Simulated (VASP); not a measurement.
# PbSe in VASP: further runs, part 3 of 3

VASP 6.6.1. Earlier steps stand in the parts before.

## (5) Relaxation of shape and atoms at fixed volume, PBEsol (26.92 Å³/atom)

INCAR reads:

```
PREC = Accurate
ENCUT = 600
EDIFF = 1E-6
ISMEAR = 0
SIGMA = 0.05
LREAL = False
LASPH = True
NELM = 80
ALGO = Normal
ISIF = 4
LWAVE = False
LCHARG = False
GGA = PS
IBRION = 2
NSW = 60
EDIFFG = -0.01
```

KPOINTS reads:

```
regular mesh
0
Gamma
  6 6 8
```

POSCAR reads:

```
PbSe
1.0
    5.2090875002      0.0000000000      0.0000000000
    0.0000000000      5.2090875002      0.0000000000
    0.0000000000      0.0000000000      3.9680169434
Pb Se
2 2
Direct
    0.5000000000      0.0000000000      0.3465467582
    0.0000000000      0.5000000000      0.6534532418
    0.0000000000      0.0000000000      0.0000000000
    0.5000000000      0.5000000000      0.0000000000
```

Potentials or basis: VASP PAW PBE potentials, release 64 (Pb_d, Se).

Command:

```sh
$ cat potpaw_PBE.64/Pb_d/POTCAR potpaw_PBE.64/Se/POTCAR > POTCAR
$ mpirun -np 1 vasp_std > vasp.out
```

OUTCAR:

```text
PREC = Accurate
   ENCUT = 600
   EDIFF = 1E-6
   ISMEAR = 0
   LREAL = False
   LASPH = True
   NELM = 80
   ISIF = 4
   GGA = PS
   IBRION = 2
   NSW = 60
   EDIFFG = -0.01

 ion  position               nearest neighbor table
   1  0.500  0.000  0.347-   3 2.95   4 2.95   4 2.95   3 2.95   2 3.88   2 3.88   2 3.88   2 3.88

   2  0.000  0.500  0.653-   3 2.95   4 2.95   3 2.95   4 2.95   1 3.88   1 3.88   1 3.88   1 3.88

   3  0.000  0.000  0.000-   1 2.95   2 2.95   2 2.95   1 2.95
   4  0.500  0.500  0.000-   1 2.95   2 2.95   1 2.95   2 2.95

  LATTYP: Found a simple tetragonal cell.
 ALAT       =     5.2090875002
 C/A-ratio  =     0.7617489519

  Lattice vectors:

 A1 = (   5.2090875002,   0.0000000000,   0.0000000000)
 A2 = (   0.0000000000,   5.2090875002,   0.0000000000)
 A3 = (   0.0000000000,   0.0000000000,   3.9680169434)

Analysis of symmetry for initial positions (statically):
=====================================================================
 Subroutine PRICEL returns:
 Original cell was already a primitive cell.

 Routine SETGRP: Setting up the symmetry group for a
 simple tetragonal supercell.

 Subroutine GETGRP returns: Found 16 space group operations
 (whereof  8 operations were pure point group operations)
 out of a pool of 16 trial point group operations.

The static configuration has the point symmetry D_2d.
 The point group associated with its full space group is D_4h.

Analysis of symmetry for dynamics (positions and initial velocities):
=====================================================================
 Subroutine PRICEL returns:
 Original cell was already a primitive cell.

 Routine SETGRP: Setting up the symmetry group for a
 simple tetragonal supercell.

 Subroutine GETGRP returns: Found 16 space group operations
 (whereof  8 operations were pure point group operations)
 out of a pool of 16 trial point group operations.

The dynamic configuration has the point symmetry D_2d.
 The point group associated with its full space group is D_4h.

 Subroutine INISYM returns: Found 16 space group operations
 (whereof  8 operations are pure point group operations),
 and found     1 'primitive' translations

----------------------------------------------------------------------------------------

                                     Primitive cell

  volume of cell :     107.6705

  direct lattice vectors                    reciprocal lattice vectors
     5.209087500  0.000000000  0.000000000     0.191972202  0.000000000  0.000000000
     0.000000000  5.209087500  0.000000000     0.000000000  0.191972202  0.000000000
     0.000000000  0.000000000  3.968016943     0.000000000  0.000000000  0.252015053

  length of vectors
     5.209087500  5.209087500  3.968016943     0.191972202  0.191972202  0.252015053

  position of ions in fractional coordinates (direct lattice)
     0.500000000  0.000000000  0.346546758
     0.000000000  0.500000000  0.653453242
     0.000000000  0.000000000  0.000000000
     0.500000000  0.500000000  0.000000000

  ion indices of the primitive-cell ions
   primitive index   ion index
                 1           1
                 2           2
                 3           3
                 4           4
[... 52 lines left out ...]
  0.500000  0.000000  0.250000      4.000000
 [... further k-points ...]
   k-points           NKPTS =     50   k-points in BZ     NKDIM =     50   number of bands    NBANDS=     24
   number of dos      NEDOS =    301   number of ions     NIONS =      4
   total plane-waves  NPLWV =  56448
   dimension x,y,z NGX =    42 NGY =   42 NGZ =   32
   dimension x,y,z NGXF=    84 NGYF=   84 NGZF=   64
   ions per type =               2   2
   NGX,Y,Z   is equivalent  to a cutoff of  13.40, 13.40, 13.41 a.u.
   NGXF,Y,Z  is equivalent  to a cutoff of  26.81, 26.81, 26.81 a.u.
 SYSTEM =  unknown system
   PREC   = accura    normal or accurate (medium, high low for compatibility)
   ISTART =      0    job   : 0-new  1-cont  2-samecut
   ICHARG =      2    charge: 1-file 2-atom 10-const
   ISPIN  =      1    spin polarized calculation?
   LNONCOLLINEAR =      F non collinear calculations
   LSORBIT =      F    spin-orbit coupling
   LASPH  =      T    aspherical Exc in radial PAW
   ENCUT  =  600.0 eV  44.10 Ry    6.64 a.u.  10.40 10.40  7.93*2*pi/ulx,y,z
   NELM   =     80;   NELMIN=  2; NELMDL= -5     # of ELM steps
   EDIFF  = 0.1E-05   stopping-criterion for ELM
   LREAL  =      F    real-space projection
   EDIFFG = -.1E-01   stopping-criterion for IOM
   NSW    =     60    number of steps for IOM
   IBRION =      2    ionic relax: 0-MD 1-quasi-New 2-CG
   NFREE  =      1    steps in history (QN), initial steepest desc. (CG)
   ISIF   =      4    stress and relaxation
   ISYM   =      2    0-nonsym 1-usesym 2-fastsym
   POTIM  = 0.5000    time-step for ionic-motion
   TEBEG  =    0.0;   TEEND  =   0.0 temperature during run
   PSTRESS=    0.0 pullay stress
   NELECT =      40.0000    total number of electrons
   NUPDOWN=      -1.0000    fix difference up-down
   EMIN   =  10.00;   EMAX   =-10.00  energy-range for DOS
   EFERMI =   0.00;   METHOD = LEGACY
   ISMEAR =     0;   SIGMA  =   0.05  broadening in eV -4-tet -1-fermi 0-gaus
   EFERMI_NEDOS =   21; number of points for ismear=-14 and -15
   IALGO  =     38    algorithm
   IMIX   =      4    mixing-type and parameters
     AMIX     =   0.40;   BMIX     =  1.00
     AMIX_MAG =   1.60;   BMIX_MAG =  1.00
  volume/ion in A,a.u.               =      26.92       181.65
  Fermi-wavevector in a.u.,A,eV,Ry     =   1.176872  2.223966 18.844445  1.385028
  Thomas-Fermi vector in A             =   2.313228
   LORBIT       =      0    0 simple, 1 ext, 2 COOP (PROOUT), +10 PAW based schemes
   GGA     = PS    functional components
   LHFCALC =     F    Hartree Fock is set to
   AEXX    =    0.0000 exact exchange contribution
   IVDW    =     0    specifies the selected vdW correction
   LEPSILON=     F    determine dielectric tensor
   LRPA    =     F    only Hartree local field effects (RPA)
 conjugate gradient relaxation of ions
 non-spin polarized calculation
 Gauss-broadening in eV      SIGMA  =   0.05
  energy-cutoff  :      600.00
  volume of cell :      107.67
 maximum number of plane-waves:      3620
 NGX is ok and might be reduce to    42

--------------------------------------- Ionic step        1  -------------------------------------------

 number of electron      39.9999997 magnetization

 Free energy of the ion-electron system (eV)
  ---------------------------------------------------
  ext. energy  EPLUGINS =         0.00000000
  ---------------------------------------------------
  free energy    TOTEN  =       -17.15545152 eV

  energy without entropy =      -17.15517300  energy(sigma->0) =      -17.15531226

------------------------ aborting loop because EDIFF is reached ----------------------------------------

  FORCE on cell =-STRESS in cart. coord.  units (eV):
  Direction    XX          YY          ZZ          XY          YZ          ZX
  --------------------------------------------------------------------------------------
  -------------------------------------------------------------------------------------
  Total        0.8711439      0.8711439      0.6443028      0.0000000      0.0000000      0.0000000
  in kB       12.9629444     12.9629444      9.5874651      0.0000000      0.0000000      0.0000000
  external PRESSURE =      11.8377846 kB  Pullay stress =       0.0000000 kB
[... 215 lines left out ...]
--------------------------------------- Ionic step        7  -------------------------------------------

 number of electron      39.9999998 magnetization

 Free energy of the ion-electron system (eV)
  ---------------------------------------------------
  ext. energy  EPLUGINS =         0.00000000
  ---------------------------------------------------
  free energy    TOTEN  =       -17.15986898 eV

  energy without entropy =      -17.15919298  energy(sigma->0) =      -17.15953098

 E-fermi :   5.2533     XC(G=0): -10.0830

 val. band max:        5.2062186862   @ k =   0.5000   0.5000   0.5000
 cond. band min:       5.3014836940   @ k =   0.1667   0.1667   0.3750
 fundamental gap:      0.0952650078
 Fermi energy:         5.2532524910

 k-point     1 :       0.0000    0.0000    0.0000
  band No.  band energies     occupation
      1     -11.4639      2.00000
      2     -11.4136      2.00000
      3     -11.4060      2.00000
      4     -11.4026      2.00000
      5     -11.3538      2.00000
      6     -11.3538      2.00000
[... 637 lines left out ...]
     23       8.4435      0.00000
     24       8.4435      0.00000

 [... further k-points ...]

------------------------ aborting loop because EDIFF is reached ----------------------------------------

  FORCE on cell =-STRESS in cart. coord.  units (eV):
  Direction    XX          YY          ZZ          XY          YZ          ZX
  --------------------------------------------------------------------------------------
  -------------------------------------------------------------------------------------
  Total        0.4119970      0.4119970      0.3638781      0.0000000      0.0000000      0.0000000
  in kB        6.1306681      6.1306681      5.4146409      0.0000000      0.0000000      0.0000000
  external PRESSURE =       5.8919924 kB  Pullay stress =       0.0000000 kB
[... 19 lines left out ...]
  FREE ENERGIE OF THE ION-ELECTRON SYSTEM (eV)
  ---------------------------------------------------
  free  energy   TOTEN  =       -17.1598689836 eV

  energy  without entropy=      -17.1591929760  energy(sigma->0) =      -17.15953098

 reached required accuracy - stopping structural energy minimisation
```

CONTCAR:

```text
PbSe
   1.00000000000000
     5.2261060521752682    0.0000000000000000    0.0000000000000000
     0.0000000000000000    5.2261060521752682    0.0000000000000000
     0.0000000000000000    0.0000000000000000    3.9422157261846502
  Pb              Se
     2     2
Direct
     0.5000000000000000    0.0000000000000000    0.3573836987213254
     0.0000000000000000    0.5000000000000000    0.6426163012786745
     0.0000000000000000    0.0000000000000000    0.0000000000000000
     0.5000000000000000    0.5000000000000000    0.0000000000000000

  0.00000000E+00  0.00000000E+00  0.00000000E+00
  0.00000000E+00  0.00000000E+00  0.00000000E+00
  0.00000000E+00  0.00000000E+00  0.00000000E+00
  0.00000000E+00  0.00000000E+00  0.00000000E+00
```

It took 9.1 min on 1 thread of Intel Xeon Platinum 8375C at 2.90GHz (Ice Lake), shared host; peak memory 0.33 GiB.

What came out:

```
Free energy                  : -17.1599 eV
Energy gained by relaxing    : 1.1 meV/atom
Ionic steps                  : 7
Pressure after relaxing      : 0.6 GPa
Largest force after relaxing : 0.010 eV/Å
Band gap on the k mesh       : 0.10 eV (least direct gap 0.53 eV)
```

Forces on the atoms (eV/Å):
```
Pb   0.000  0.000 -0.010
Pb   0.000  0.000  0.010
Se   0.000  0.000  0.000
Se   0.000  0.000  0.000
```

Step by step:
```tsv
step	energy change (eV)	largest force (eV/Å)	pressure (GPa)	volume (Å³)
1	0.0000	0.0957	1.18	107.67
2	-0.0012	0.0844	1.09	107.67
3	-0.0034	0.0530	0.84	107.67
4	-0.0019	0.0002	0.37	107.67
5	-0.0037	0.0373	0.71	107.67
6	-0.0043	0.0165	0.66	107.67
7	-0.0044	0.0098	0.59	107.67
```

Final structure:
```cif
data_structure
_symmetry_space_group_name_H-M 'P 1'
_symmetry_Int_Tables_number 1
_cell_length_a 5.2261
_cell_length_b 5.2261
_cell_length_c 3.9422
_cell_angle_alpha 90.000
_cell_angle_beta 90.000
_cell_angle_gamma 90.000
_cell_volume 107.67
loop_
_atom_site_label
_atom_site_type_symbol
_atom_site_fract_x
_atom_site_fract_y
_atom_site_fract_z
_atom_site_occupancy
Pb1 Pb 0.50000 0.00000 0.35738 1
Pb2 Pb 0.00000 0.50000 0.64262 1
Se1 Se 0.00000 0.00000 0.00000 1
Se2 Se 0.50000 0.50000 0.00000 1
```

Levels at points of the mesh, in eV from the valence-band top:
```tsv
k point	band 16	band 17	band 18	band 19	band 20	band 21	band 22	band 23	band 24
(0.00, 0.00, 0.00)	-4.49	-1.51	-1.51	-1.32	-0.18	2.54	4.63	4.63	4.91
(0.50, 0.00, 0.00)	-3.29	-1.19	-1.19	-0.36	-0.36	1.89	1.89	4.79	4.79
(0.50, 0.50, 0.00)	-0.97	-0.40	-0.40	-0.17	-0.17	0.54	0.54	3.42	3.42
(0.00, 0.00, 0.50)	-3.10	-2.07	-1.40	-1.15	-1.15	0.52	0.59	0.59	0.80
(0.50, 0.00, 0.50)	-3.45	-2.23	-2.23	-1.68	-1.68	1.77	1.77	2.83	2.83
(0.50, 0.50, 0.50)	-4.16	-3.91	-3.91	0.00	0.00	4.38	4.38	4.48	4.48
```

Caveat: the PAW data sets were made with another functional, which shifts forces and pressure a little; spin-orbit coupling is left out, which moves the levels of the heavy elements. A k mesh can miss the band edges.

## (6) Summary

```tsv
task	cell	cutoff (eV)	gap on the mesh (eV)	pressure (GPa)	largest force (eV/Å)
single point	a = 5.244, b = 5.139, c = 3.995 Å, 4 atoms, atomic positions A	520	0.13	1.3	0.14
single point	a = 5.244, b = 5.244, c = 3.995 Å, 4 atoms, atomic positions B	520	0.16	0.1	0.08
relaxation of shape and atoms at fixed volume	relaxed from a = 5.191, b = 5.191, c = 3.915 Å, 4 atoms, atomic positions C	600	0.03	1.2	-
relaxation of shape and atoms at fixed volume	relaxed from a = 5.209, b = 5.209, c = 3.968 Å, 4 atoms, atomic positions A	600	0.10	0.6	0.01
```

Alike in all rows: level PBEsol; potentials or basis VASP PAW PBE potentials, release 64 (Pb_d, Se); no spin polarisation; k mesh 6 × 6 × 8; smearing gaussian 0.05 eV.

Caveats: the PAW data sets were made with another functional, which shifts forces and pressure a little; spin-orbit coupling is left out, which moves the levels of the heavy elements.

Total energies depend on the potentials used, so only differences within one code and one set of settings carry meaning.
